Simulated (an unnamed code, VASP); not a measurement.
## Two plane-wave programs on SnSe2

```xyz
3
Lattice="3.7668 0.0000 0.0000 -1.8834 3.2622 0.0000 0.0000 0.0000 19.1880" Properties=species:S:1:pos:R:3 pbc="T T T"
Se    0.0000    2.1748    8.0000
Se    1.8834    1.0874   11.1880
Sn    0.0000    0.0000    9.5940
```

Alike in both runs: task single point; functional HSE06; k mesh 6 × 6 × 1; occupations gaussian, width 0.03 eV; no spin polarisation.

|  | VASP | unnamed code |
| --- | --- | --- |
| version | VASP 6.6.1 | unnamed code |
| potentials or method | VASP PAW PBE potentials, release 64 (Se, Sn_d) | scalar-relativistic, plane waves, PAW |
| plane-wave cutoff (eV) | 400 | 420 |
| valence electrons in the cell | 26 | 46 |

|  | VASP | unnamed code | unnamed code less VASP |
| --- | --- | --- | --- |
| gap on the k mesh at the Fermi level (eV) | 1.45 | 1.44 | -0.010 |
| least direct gap on the mesh (eV) | 1.86 | 1.85 | -0.008 |

VASP's potentials hold 26 valence electrons a cell and the unnamed code's 46, so a difference there can come from the potentials and not from the codes.

Run times:

|  | VASP | unnamed code |
| --- | --- | --- |
| wall time | not given | 31 s |
| run on | 1 core | 4 threads |
| processor | Intel Xeon Platinum 8259CL (Skylake/Cascade Lake) | AMD EPYC 7R43 (Zen 3) |
| launch command | `mpirun -np 1 vasp_std > vasp.out` | `dft run input.yaml --threads 4 --pin off --max-ram 12288MiB --backend cpu --events-out ev --progress --plain --runs-dir out` |

Each time is that of a single run on a shared host, so it is rough. A run may also have computed things that aren't shown. The unnamed code was a development build. These times show the scale of the cost.
